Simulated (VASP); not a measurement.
# TlCl (Pm-3m) in VASP: notebook, part 2 of 2

VASP 6.6.1. Earlier steps stand in the parts before.

### 3 G0W0 quasiparticle levels, PBE

File POSCAR:

```
TlCl
1.0
    3.8388256334      0.0000000000      0.0000000000
    0.0000000000      3.8388256334      0.0000000000
    0.0000000000      0.0000000000      3.8388256334
Tl Cl
1 1
Direct
    0.0000000000      0.0000000000      0.0000000000
    0.5000000000      0.5000000000      0.5000000000
```

File INCAR.step1:

```
PREC = Accurate ; ENCUT = 500
EDIFF = 1E-8 ; ISMEAR = 0
SIGMA = 0.01 ; LREAL = False
LASPH = True ; NELM = 80
ALGO = Normal ; LWAVE = True
LCHARG = False ; GGA = PE
```

File INCAR.step2:

```
PREC = Accurate ; ENCUT = 500
EDIFF = 1E-8 ; ISMEAR = 0
SIGMA = 0.01 ; LREAL = False
LASPH = True ; NELM = 1
ALGO = Exact ; LWAVE = True
LCHARG = False ; GGA = PE
NBANDS = 246 ; LOPTICS = True
ISTART = 1
```

File INCAR.step3:

```
PREC = Accurate ; ENCUT = 500
EDIFF = 1E-8 ; ISMEAR = 0
SIGMA = 0.01 ; LREAL = False
LASPH = True ; ALGO = EVGW0
LWAVE = False ; LCHARG = False
GGA = PE ; NELMGW = 1
NBANDS = 246 ; ENCUTGW = 150.0
NOMEGA = 96 ; PRECFOCK = Fast
ISTART = 1 ; NBANDSGW = 19
OMEGAMAX = 20
```

File KPOINTS:

```
Automatic mesh
0
Gamma
  4 4 4
```

Potentials or basis: VASP PAW PBE potentials, release 64 (Tl_d_GW, Cl_GW).

Command:

```sh
> cat potpaw_PBE.64/Tl_d_GW/POTCAR potpaw_PBE.64/Cl_GW/POTCAR > POTCAR
> cp INCAR.step1 INCAR
> mpirun -np 1 vasp_std > vasp.out
> cp INCAR.step2 INCAR
> mpirun -np 1 vasp_std > vasp.out
> cp INCAR.step3 INCAR
> mpirun -np 1 vasp_std > vasp.out
```

OUTCAR:

```text
PREC = Accurate
   ENCUT = 500
   EDIFF = 1E-8
   ISMEAR = 0
   LREAL = False
   LASPH = True
   GGA = PE
   NELMGW = 1
   ENCUTGW = 150.0
   PRECFOCK = Fast
   ISTART = 1

 ion  position               nearest neighbor table
   1  0.000  0.000  0.000-
   2  0.500  0.500  0.500-

  LATTYP: Found a simple cubic cell.
 ALAT       =     3.8388256334

  Lattice vectors:

 A1 = (   3.8388256334,   0.0000000000,   0.0000000000)
 A2 = (   0.0000000000,   3.8388256334,   0.0000000000)
 A3 = (   0.0000000000,   0.0000000000,   3.8388256334)

Analysis of symmetry for initial positions (statically):
=====================================================================
 Subroutine PRICEL returns:
 Original cell was already a primitive cell.

 Routine SETGRP: Setting up the symmetry group for a
 simple cubic supercell.

 Subroutine GETGRP returns: Found 48 space group operations
 (whereof 48 operations were pure point group operations)
 out of a pool of 48 trial point group operations.

The static configuration has the point symmetry O_h .

Analysis of symmetry for dynamics (positions and initial velocities):
=====================================================================
 Subroutine PRICEL returns:
 Original cell was already a primitive cell.

 Routine SETGRP: Setting up the symmetry group for a
 simple cubic supercell.

 Subroutine GETGRP returns: Found 48 space group operations
 (whereof 48 operations were pure point group operations)
 out of a pool of 48 trial point group operations.

The dynamic configuration has the point symmetry O_h .

 Subroutine INISYM returns: Found 48 space group operations
 (whereof 48 operations are pure point group operations),
 and found     1 'primitive' translations

[... 72 lines left out ...]
   ICHARG =      0    charge: 1-file 2-atom 10-const
   ISPIN  =      1    spin polarized calculation?
   LNONCOLLINEAR =      F non collinear calculations
   LSORBIT =      F    spin-orbit coupling
   LASPH  =      T    aspherical Exc in radial PAW
   ENCUT  =  500.0 eV  36.75 Ry    6.06 a.u.   7.00  7.00  7.00*2*pi/ulx,y,z
   NELM   =     60;   NELMIN=  2; NELMDL=  0     # of ELM steps
   EDIFF  = 0.1E-07   stopping-criterion for ELM
   LREAL  =      F    real-space projection
   EDIFFG = 0.1E-06   stopping-criterion for IOM
   NSW    =      0    number of steps for IOM
   IBRION =     -1    ionic relax: 0-MD 1-quasi-New 2-CG
   NFREE  =      0    steps in history (QN), initial steepest desc. (CG)
   ISIF   =      0    stress and relaxation
   ISYM   =      3    0-nonsym 1-usesym 2-fastsym
   POTIM  = 0.5000    time-step for ionic-motion
   TEBEG  =    0.0;   TEEND  =   0.0 temperature during run
   PSTRESS=    0.0 pullay stress
   NELECT =      22.0000    total number of electrons
   NUPDOWN=      -1.0000    fix difference up-down
   EMIN   =  10.00;   EMAX   =-10.00  energy-range for DOS
   EFERMI =   0.00;   METHOD = LEGACY
   ISMEAR =     0;   SIGMA  =   0.01  broadening in eV -4-tet -1-fermi 0-gaus
   EFERMI_NEDOS =   21; number of points for ismear=-14 and -15
   IALGO  =     38    algorithm
   IMIX   =      4    mixing-type and parameters
     AMIX     =   0.40;   BMIX     =  1.00
     AMIX_MAG =   1.60;   BMIX_MAG =  1.00
  volume/ion in A,a.u.               =      28.29       190.88
  Fermi-wavevector in a.u.,A,eV,Ry     =   1.194953  2.258133 19.427918  1.427912
  Thomas-Fermi vector in A             =   2.330930
   LORBIT       =      0    0 simple, 1 ext, 2 COOP (PROOUT), +10 PAW based schemes
   GGA     = PE    functional components
   LHFCALC =     T    Hartree Fock is set to
   PRECFOCK=fast      Normal, Fast or Accurate (Low or Medium for compatibility)
   ENCUT4O =  -1.0   cutoff for four orbital integrals eV
   NKREDX  =     1    reduce k-point grid by
   NKREDY  =     1    reduce k-point grid by
   NKREDZ  =     1    reduce k-point grid by
   AEXX    =    1.0000 exact exchange contribution
   HFSCREEN=    0.0000 screening length (either q_TF or 0.3 A-1)
   HFSCREENC=   0.0000 screening length for correlation (either q_TF or 0.3 A-1)
   ENCUTFOCK=  -1.0 apply spherical cutoff to Coloumb kernel
   IVDW    =     0    specifies the selected vdW correction
   LEPSILON=     F    determine dielectric tensor
   LRPA    =     F    only Hartree local field effects (RPA)
   LRPAFORCE           =     F    calculate RPA forces
   ENCUTGW             = 150.0    cutoff for response function in eV
   ENCUTGWSOFT         = 120.0    soft cutoff for Coulomb kernel in GW response function in eV
   ENCUTLF             =  -1.0    cutoff for local field effects
   NELMGW              =     1    number of iterations in solving QP/BSE equation
   NELMHF              =     1    number of iterations in the inner HF iteration
   NKREDLFX            =     1    NKREDLFY  =   1   NKREDLFZ  =   1
 non-spin polarized calculation
 Gauss-broadening in eV      SIGMA  =   0.01
  energy-cutoff  :      500.00
  volume of cell :       56.57
 maximum number of plane-waves:      1472
 NGX is ok and might be reduce to    28
  NGX = 16; NGY = 16; NGZ = 16
   NGX = 13   NGY = 13   NGZ = 13
 maximum number of plane-waves:       251

 QP shifts <psi_nk| G(iteration)W_0 |psi_nk>: iteration 1
 for sc-GW calculations column KS-energies equals QP-energies in previous step
 and V_xc(KS)=  KS-energies - (<T + V_ion + V_H > + <T+V_H+V_ion>^1  + <V_x>^1)

 k-point   1 :       0.0000    0.0000    0.0000
  band No.  KS-energies  QP-energies   sigma(KS)   V_xc(KS)     V^pw_x(r,r')   Z            occupation Imag(sigma)

      1    -124.2985    -135.8404     -27.3862     -11.8227     -34.7091       0.7416       2.0000       0.4658
      2     -12.8870     -13.3073     -15.4552     -14.8054     -23.9622       0.6467       2.0000       1.1392
      3      -9.0685     -11.7579     -19.7808     -16.1576     -23.6472       0.7423       2.0000       0.1122
      4      -9.0685     -11.7579     -19.7808     -16.1576     -23.6472       0.7423       2.0000       0.1122
      5      -8.8259     -11.5674     -20.0834     -16.4460     -23.9663       0.7537       2.0000       0.1172
      6      -8.8259     -11.5674     -20.0834     -16.4460     -23.9663       0.7537       2.0000       0.1172
[... 205 lines left out ...]
      5      -9.0051     -11.7102     -19.7724     -16.1665     -23.7125       0.7502       2.0000       0.1668
      6      -8.7572     -11.4999     -20.1618     -16.5310     -23.9964       0.7554       2.0000       0.1139
[... 11 lines left out ...]
     18      17.3353      18.1942     -11.2486     -12.3751      -5.1940       0.7625       0.0000      -0.6695
     19      17.3353      18.1942     -11.2486     -12.3751      -5.1940       0.7625       0.0000      -0.6695
```

Wall time 18 min (1 thread of Intel Xeon 8259CL, shared host); peak memory 0.8 GiB.

Results:

```yaml
Quasiparticle_gap: 3.22 eV
Least_direct_quasiparticle_gap: 3.22 eV
Band_gap_of_the_starting_levels_on_the_mesh: 2.09 eV
Least_direct_gap_of_the_starting_levels_on_the_mesh: 2.09 eV
```

Caveat: the k points lie up to 0.41 Å⁻¹ apart; bands, screening cutoff and mesh are small and nothing is extrapolated, so the quasiparticle values aren't converged; spin-orbit coupling is left out, which moves the levels of the heavy elements.
